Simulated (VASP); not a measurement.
LaZn2 (a cell with a defect): single point with PBEsol

The system is LaZn2 (a cell with a defect).

```xyz
24
Lattice="-4.6214 0.0000 7.2404 -4.6214 0.0000 -7.2404 4.6214 -7.5474 0.0000" Properties=species:S:1:pos:R:3 pbc="T T T"
Zn   -2.3249   -2.1523    0.6378
Zn   -2.3105   -2.6500   -1.8869
Zn   -0.0443   -6.9243    1.1155
Zn   -2.3108   -3.3142    4.7812
Zn    0.0412   -6.9196   -6.1239
Zn   -2.3134   -0.3342   -2.6328
Zn   -0.0715   -4.2077    1.0921
Zn   -6.9320   -0.5055   -2.5073
Zn   -4.5522   -4.2028    1.0915
Zn   -4.9023   -0.6902    6.1481
Zn   -4.3477   -0.6881   -1.0970
Zn   -2.3119   -4.1988    2.3918
Zn    0.0075   -3.3419   -1.2552
Zn    2.3085   -7.4767    2.2110
Zn   -4.6290   -3.3411   -1.2583
Zn   -2.3120   -7.0058    2.2723
La   -0.1130   -5.8070    4.0237
La   -6.9326   -1.8097    0.2350
La    0.1112   -5.8056   -3.2157
La   -4.5233   -1.8610    3.1279
La    2.3092   -5.7508   -0.3681
La   -4.7240   -1.8619   -4.1190
La   -2.3120   -5.5703   -0.4986
La   -2.3109   -4.3706   -4.3477
```

```
Program                : VASP 6.6.1
Task                   : single point
Functional             : PBEsol
Potentials or basis    : VASP PAW PBE potentials, release 64 (Zn, La)
Cutoff                 : 520 eV
k mesh                 : 3 × 3 × 3
Occupations            : gaussian, width 0.05 eV
Spin                   : no spin polarisation
Dipole correction      : no
Further INCAR settings : LREAL = Auto; ALGO = Fast; EDIFF = 1e-06; NBANDS = 158
```

```yaml
Pressure: 0.9 GPa
Largest_force: 0.022 eV/Å
Band_gap_on_the_k_mesh: zero (bands 140 and 141 overlap by 0.05 eV)
```

Forces on the atoms (eV/Å):
```
Zn   0.001  0.003  0.006
Zn   0.000 -0.011 -0.018
Zn  -0.001  0.001  0.004
Zn   0.000 -0.004  0.000
Zn   0.000 -0.001  0.003
Zn   0.001  0.017 -0.005
Zn   0.008 -0.003  0.003
Zn   0.000  0.002  0.013
Zn  -0.006 -0.004  0.003
Zn   0.005  0.004  0.000
Zn  -0.004  0.004  0.001
Zn   0.000  0.000  0.004
Zn   0.008 -0.006 -0.005
Zn   0.001 -0.004  0.004
Zn  -0.009 -0.006 -0.004
Zn  -0.001 -0.001 -0.003
La  -0.003  0.000  0.004
La   0.000  0.001 -0.001
La   0.001  0.001  0.002
La   0.001  0.004 -0.006
La   0.000 -0.002 -0.001
La   0.000  0.005 -0.006
La   0.000 -0.003  0.002
La  -0.002  0.005  0.003
```

Stress tensor (GPa, compression positive):
```
 1.31  0.00 -0.01
 0.00 -0.08 -0.24
-0.01 -0.24  1.38
```

Levels at points of the mesh, in eV from the Fermi level:
| k point | band 136 | band 137 | band 138 | band 139 | band 140 | band 141 | band 142 | band 143 | band 144 | band 145 |
| --- | --- | --- | --- | --- | --- | --- | --- | --- | --- | --- |
| (0.00, 0.00, 0.00) | -0.55 | -0.51 | -0.48 | -0.23 | -0.16 | 0.05 | 0.29 | 0.47 | 0.66 | 0.70 |

Wall time 19 min on 1 × NVIDIA H100 80GB with 1 thread of Intel Xeon 8481C, with other jobs on the host, peak memory 1.9 GiB.

Caveat: the PAW data sets were made with another functional, which shifts forces and pressure a little; spin-orbit coupling is left out, which moves the levels of the heavy elements.
